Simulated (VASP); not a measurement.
Crystal: Sr2TeO.

```
O Te Sr
1.0
     2.06883    1.19444    7.03545
    -2.06883    1.19444    7.03545
     0.00000   -2.38888    7.03545
O Te Sr
1 1 2
Direct
  0.00000 0.00000 0.00000
  0.50000 0.50000 0.50000
  0.26816 0.26816 0.26816
  0.73184 0.73184 0.73184
```

Program: VASP 6.6.1. Alike in all runs: task single point; no spin polarisation; cell as given; smearing gaussian 0.01 eV.

Order these runs on this cell by their band gap on the k mesh, lowest first.
A. level LDA; potentials or basis VASP PAW LDA potentials, release 64 (O, Te, Sr_sv); k mesh 4 × 4 × 4; cutoff (eV) 600
B. level r2SCAN; potentials or basis VASP PAW PBE potentials, release 64 (O, Te, Sr_sv); k mesh 2 × 2 × 2; cutoff (eV) 660
C. level PBE; potentials or basis VASP PAW PBE potentials, release 64 (O, Te, Sr_sv); k mesh 6 × 6 × 6; cutoff (eV) 600

A (0.89 eV), C (1.06 eV), B (1.32 eV).

Caveats: some runs use coarse meshes; spin-orbit coupling is left out, which moves the levels of the heavy elements.

A k mesh can miss the band edges.

Wall time of the runs with 4 atoms in the input: LDA single point, 2.4 min on one MPI rank of Intel Xeon (Emerald Rapids); PBE single point, 3.4 min on one MPI rank of Intel Xeon 8481C; r2SCAN single point, 3.7 min on one MPI rank of Intel Xeon 8481C. Each time covers all that its run computed. The hosts were shared with other jobs.
